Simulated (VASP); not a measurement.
The system is Ir3O4.

```
Ir O
1.0
     0.00000    4.23233    4.23233
     4.23233    0.00000    4.23233
     4.23233    4.23233    0.00000
Ir O
6 8
Direct
  0.12500 0.12500 0.12500
  0.87500 0.87500 0.87500
  0.50000 0.50000 0.50000
  0.00000 0.50000 0.50000
  0.50000 0.50000 0.00000
  0.50000 0.00000 0.50000
  0.25910 0.25910 0.25910
  0.27730 0.74090 0.74090
  0.25910 0.25910 0.72270
  0.74090 0.27730 0.74090
  0.72270 0.25910 0.25910
  0.74090 0.74090 0.74090
  0.25910 0.72270 0.25910
  0.74090 0.74090 0.27730
```

| Property | Result |
| --- | --- |
| Program | VASP 6.6.1 |
| Task | relaxation of the atoms |
| Functional | r2SCAN |
| Potentials or basis | VASP PAW PBE potentials, release 64 (Ir, O) |
| Cutoff | 520 eV |
| k mesh | 7 × 7 × 7 |
| Occupations | fermi-dirac, width 0.0515 eV |
| Spin | no spin polarisation |

At the start: pressure 28.5 GPa; volume 10.83 Å³/atom.

Problem. Where does the relaxation end?

Solution. Over 3 steps the energy falls by 30.9 meV/atom at a fixed cell; space group Fd-3m (No. 227, to 0.1 Å) before and after.

Step by step:
```
step  energy change (eV)  largest force (eV/Å)  pressure (GPa)
   1              0.0000                1.6464           28.51
   2             -0.4167                0.3170           31.56
   3             -0.4332                0.0010           30.75
```

Final structure:
```cif
data_structure
_symmetry_space_group_name_H-M 'P 1'
_symmetry_Int_Tables_number 1
_cell_length_a 5.9854
_cell_length_b 5.9854
_cell_length_c 5.9854
_cell_angle_alpha 60.000
_cell_angle_beta 60.000
_cell_angle_gamma 60.000
_cell_volume 151.62
loop_
_atom_site_label
_atom_site_type_symbol
_atom_site_fract_x
_atom_site_fract_y
_atom_site_fract_z
_atom_site_occupancy
Ir1 Ir 0.12500 0.12500 0.12500 1
Ir2 Ir 0.87500 0.87500 0.87500 1
Ir3 Ir 0.50000 0.50000 0.50000 1
Ir4 Ir 0.00000 0.50000 0.50000 1
Ir5 Ir 0.50000 0.50000 0.00000 1
Ir6 Ir 0.50000 0.00000 0.50000 1
O1 O 0.26362 0.26362 0.26362 1
O2 O 0.29087 0.73638 0.73638 1
O3 O 0.26362 0.26362 0.70913 1
O4 O 0.73638 0.29087 0.73638 1
O5 O 0.70913 0.26362 0.26362 1
O6 O 0.73638 0.73638 0.73638 1
O7 O 0.26362 0.70913 0.26362 1
O8 O 0.73638 0.73638 0.29087 1
```

Caveat: the PAW data sets were made with another functional, which shifts forces and pressure a little.

Run time: the r2SCAN relaxation behind this (14 atoms in its input) took 12 min on 4 MPI ranks of Intel Xeon 6975P-C (Granite Rapids). The command was `mpirun -np 4 vasp_std > vasp.out`. The host was shared with other jobs.
